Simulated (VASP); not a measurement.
A run of VASP 6.6.1 is set up as follows.

The input INCAR:

```
SYSTEM = Ge
PREC = Accurate ; ENCUT = 500
EDIFF = 1E-6 ; ISMEAR = 1
SIGMA = 0.15 ; LREAL = .FALSE.
LASPH = .TRUE. ; NELM = 120
ALGO = Normal ; ISIF = 2
LWAVE = .FALSE. ; LCHARG = .FALSE.
GGA = PS ; NBANDS = 21
GGA_COMPAT = .FALSE.
```

Contents of KPOINTS:

```
Automatic mesh
0
G
  7 7 4
  0 0 0
```

The input POSCAR:

```
Ge
1.0
    4.1600000000      0.0000000000      0.0000000000
   -2.0800000000      3.6026660000      0.0000000000
    0.0000000000      0.0000000000      6.6150000000
Ge
2
Direct
    0.3333333333      0.6666666667      0.2513700000
    0.6666666667      0.3333333333      0.7486300000
```

Potentials or basis: VASP PAW PBE potentials, release 64 (Ge_d).

Command:

```sh
$ cat potpaw_PBE.64/Ge_d/POTCAR > POTCAR
$ mpirun -np 1 vasp_std > vasp.out
```

Problem. Predict the pressure.

Solution. -8.6 GPa.

Problem. Predict the largest force.

Solution. 0.042 eV/Å.

Problem. Estimate the band gap on the k mesh.

Solution. Zero (bands 14 and 15 overlap by 2.38 eV).

Forces in eV/Å, atoms in the order of the input:
```
Ge   0.000  0.000  0.042
Ge   0.000  0.000 -0.042
```

Caveat: the cell stands under tension; the PAW data sets were made with another functional, which shifts forces and pressure a little.

The PBEsol single point behind this (2 atoms in its input) needed 54 s of wall time on one MPI rank of Intel Xeon 8481C. The host was shared with other jobs.
